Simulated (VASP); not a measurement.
Set up this calculation in VASP 6.6.1, as the native input.

- Task: single point
- Functional: PBE
- Dispersion: D3(BJ)
- Potentials or basis: VASP PAW PBE potentials, release 64 (C)
- Cutoff: 520 eV
- k mesh: 16 × 16 × 16
- Occupations: gaussian, width 0.03 eV
- Spin: no spin polarisation
- Dipole correction: no
- Further INCAR settings: ALGO = Normal; EDIFF = 1e-06; NBANDS = 11

The structure of C lies in POSCAR:

```
C
1.0
    0.0000000000      2.1198076564      3.3751236194
    1.2245246718      0.0000000000      3.3751236194
    1.2245246718      2.1198076564      0.0000000000
C
2
Direct
    0.1754825005      0.8245174995      0.1754825005
    0.8245174995      0.1754825005      0.8245174995
```

This cell differs from its parent crystal: atoms shifted along a free coordinate.

The input as run:

INCAR

```
SYSTEM = C
PREC = Accurate ; ENCUT = 520
EDIFF = 1E-6 ; ISMEAR = 0
SIGMA = 0.03 ; LREAL = .False.
LASPH = .True. ; NELM = 60
ALGO = Normal ; ISIF = 2
LWAVE = .False. ; LCHARG = .False.
GGA = PE ; IVDW = 12
NBANDS = 11
```

KPOINTS

```
Automatic mesh
0
Gamma
  16 16 16
  0 0 0
```

Potentials or basis: VASP PAW PBE potentials, release 64 (C).

Launch:

```console
$ cat potpaw_PBE.64/C/POTCAR > POTCAR
$ mpirun -np 1 vasp_std > vasp.out
```

Results of the run:

* Pressure: 8.9 GPa
* Largest force: 3.821 eV/Å
* Dispersion energy per atom: -0.155 eV

Caveat: the cell differs from its parent crystal (atoms shifted along a free coordinate); the stress differs along the axes, from 0 to 22 GPa; forces of over 1 eV/Å act on the atoms, so gaps and moduli don't describe the material at rest.

It took 60 s on 1 thread of Intel(R) Xeon(R) 6975P-C (Granite Rapids) (shared host), peak memory 0.22 GiB.
